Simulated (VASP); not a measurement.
Ge: single point with PBE

Ge:

```xyz
2
Lattice="-2.6237 2.6266 1.4488 2.6266 -2.6237 1.4488 2.6388 2.6388 -1.4434" Properties=species:S:1:pos:R:3 pbc="T T T"
Ge   -2.6233    2.6262    1.4488
Ge    0.0079    2.6339    0.7271
```

| Property | Result |
| --- | --- |
| Program | VASP 6.6.1 |
| Task | single point |
| Functional | PBE |
| Potentials or basis | VASP PAW PBE potentials, release 64 (Ge_d) |
| Cutoff | 520 eV |
| k mesh | 14 × 14 × 10 |
| Occupations | fermi-dirac, width 0.1 eV |
| Spin | no spin polarisation |
| Dipole correction | no |
| Further INCAR settings | ALGO = Normal; EDIFF = 1e-06; NBANDS = 21 |

* Pressure: -2.6 GPa
* Band gap on the k mesh: zero (bands 14 and 15 overlap by 4.72 eV)

Forces on the atoms (eV/Å):
```
Ge  -0.002  0.002  0.000
Ge   0.002 -0.002  0.000
```

Stress tensor (GPa, compression positive):
```
-2.76 -0.34 -0.02
-0.34 -2.76 -0.02
-0.02 -0.02 -2.26
```

Levels at points of the mesh, in eV from the Fermi level:
```csv
k point,band 11,band 12,band 13,band 14,band 15,band 16,band 17,band 18
"(0.00, 0.00, 0.00)",-12.61,-4.15,-2.08,-1.98,3.54,7.19,7.23,7.33
"(0.50, 0.00, 0.00)",-7.94,-6.12,-2.64,-1.73,-1.23,2.61,3.37,5.15
"(0.50, 0.50, 0.00)",-10.02,-10.01,0.69,0.71,1.83,1.83,6.79,6.86
"(0.00, 0.00, 0.50)",-10.04,-10.04,0.76,0.76,1.93,1.93,6.85,6.85
"(0.50, 0.00, 0.50)",-7.92,-6.12,-2.66,-1.74,-1.24,2.60,3.32,5.15
"(0.50, 0.50, 0.50)",-8.54,-8.54,-5.35,-5.35,5.57,5.57,10.30,10.30
```

Wall time 2.6 min on 1 thread of Intel(R) Xeon(R) 6975P-C (Granite Rapids), on a shared host, peak memory 0.45 GiB.
